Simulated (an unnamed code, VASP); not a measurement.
**Two plane-wave programs on SnSe**

```xyz
4
Lattice="4.2853 0.0000 0.0000 0.0000 4.2853 0.0000 0.0000 0.0000 10.9907" Properties=species:S:1:pos:R:3 pbc="T T T"
Sn    0.0000    2.1427    6.8996
Sn    2.1427    0.0000    4.0911
Se    0.0000    2.1427    4.2200
Se    2.1427    0.0000    6.7707
```

Alike in both runs: task single point; functional r2SCAN-based global hybrid with a share of 0.35 of exact exchange; k mesh 4 × 4 × 2; occupations fermi-dirac, width 0.05 eV; no spin polarisation.

|  | VASP | unnamed code |
| --- | --- | --- |
| version | VASP 6.6.1 | unnamed code |
| potentials or method | VASP PAW PBE potentials, release 64 (Sn_d, Se) | unnamed-code PAW |
| plane-wave cutoff (eV) | 520 | 500 |
| valence electrons in the cell | 40 | 60 |

```tsv
	VASP	unnamed code	unnamed code less VASP
gap on the k mesh at the Fermi level (eV)	3.40	3.34	-0.058
least direct gap on the mesh (eV)	3.40	3.34	-0.058
rms of the force components (eV/Å)	0.158	0.160	+0.0016
```

VASP's potentials were made for PBE, not for r2SCAN-based global hybrid. Atom by atom the forces differ by 0.002 eV/Å (rms over components). The functional is the same, so the differences come from potentials, cutoffs and numerics. VASP's potentials hold 40 valence electrons a cell and the unnamed code's 60, so a difference there can come from the potentials and not from the codes.

How long it took:

|  | VASP | unnamed code |
| --- | --- | --- |
| wall time | not given | 113 s |
| run on | 2 cores (one MPI rank each) | 2 threads |
| processor | Intel Xeon Platinum 8488C (Sapphire Rapids) | Arm Neoverse V1 |
| launch command | `mpirun -np 2 vasp_std > vasp.out` | `dft run input.yaml --threads 2 --pin off --max-ram 5632MiB --backend cpu --events-out ev --progress --plain --runs-dir out` |

Each run was timed once on a shared host, so it is rough. A run may also have computed things that aren't shown. The unnamed code was a development build.
